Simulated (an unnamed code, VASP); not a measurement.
Two plane-wave programs on CdInS2

INCAR

```
SYSTEM = CdInS2
PREC     = Accurate       ! precision mode
ENCUT    = 520            ! plane-wave cutoff, eV
EDIFF    = 1E-6           ! SCF threshold, eV
ISMEAR   = 0              ! smearing method
SIGMA    = 0.15           ! smearing width, eV
LREAL    = .False.        ! projectors in reciprocal space
LASPH    = .True.         ! aspherical terms in the spheres
NELM     = 80             ! most SCF steps
ALGO     = Normal         ! electronic algorithm
ISIF     = 2              ! what is computed and relaxed
LWAVE    = .False.        ! write WAVECAR
LCHARG   = .False.        ! write CHGCAR
GGA      = PE             ! functional
NBANDS   = 26             ! bands
```

KPOINTS

```
regular mesh
0
Gamma
  15 15 8
  0 0 0
```

POSCAR

```
CdInS2
1.0
    3.7066743667      0.0000000000      0.0000000000
   -1.8533371833      3.2100741651      0.0000000000
    0.0000000000      0.0000000000      7.8240482532
Cd In S
1 1 2
Direct
    0.0000000000      0.0000000000      0.0000000000
    0.0000000000      0.0000000000      0.5000000000
    0.6666666667      0.3333333333      0.7578554487
    0.3333333333      0.6666666667      0.2421445513
```

Input for the unnamed code:

```yaml
crystal:
  lattice:
    - [3.7066743667, 0.0, 0.0]
    - [-1.8533371833, 3.2100741651, 0.0]
    - [0.0, 0.0, 7.8240482532]
  atoms:
    - { symbol: Cd, position: [0.0, 0.0, 0.0] }
    - { symbol: In, position: [0.0, 0.0, 0.5] }
    - { symbol: S, position: [0.6666666667, 0.3333333333, 0.7578554487] }
    - { symbol: S, position: [0.3333333333, 0.6666666667, 0.2421445513] }
basis:
  ecutwfc: 420
kpoints:
  mp_grid: { grid: [15, 15, 8] }
hamiltonian:
  xc: pbe
scf:
  occupations: { method: gaussian, width: 0.15 }
output:
  forces: true
  stress: true
  eigenvalues: true
```

Alike in both runs: task single point; functional PBE; k mesh 15 × 15 × 8; occupations gaussian, width 0.15 eV; no spin polarisation.

```csv
,VASP,unnamed code
version,VASP 6.6.1,unnamed code
potentials or method,"VASP PAW PBE potentials, release 64 (Cd, In_d, S)","scalar-relativistic, plane waves, PAW"
plane-wave cutoff (eV),520,420
valence electrons in the cell,37,45
```

|  | VASP | unnamed code | unnamed code less VASP |
| --- | --- | --- | --- |
| gap on the k mesh at the Fermi level (eV) | none | none | - |
| pressure (GPa) | -3.6 | -3.7 | -0.10 |
| traceless stress, the component that is largest in VASP (GPa) | -11.19 | -11.24 | -0.049 |
| rms of the force components (eV/Å) | 0.023 | 0.014 | -0.0091 |

Atom by atom the forces differ by 0.009 eV/Å (rms over components). A gap of «none» marks a metal or a gap that the smearing closes. VASP's potentials hold 37 valence electrons a cell and the unnamed code's 45, so a difference there can come from the potentials and not from the codes.

Cost of the runs:

|  | unnamed code | VASP |
| --- | --- | --- |
| wall time | 14 s | not given |
| run on | 2 threads | 1 core |
| processor | Intel Xeon at 2.7 GHz | Intel Xeon 6975P-C |
| launch command | `dft run input.yaml --threads 2 --pin off --max-ram 4096MiB --backend cpu --events-out ev --progress --plain --runs-dir out` | `mpirun -np 1 vasp_std > vasp.out` |

Each run was timed once on a host shared with other jobs, which can slow it. A time includes anything else that the run computed. The unnamed code was a development build. These times show the scale of the cost.
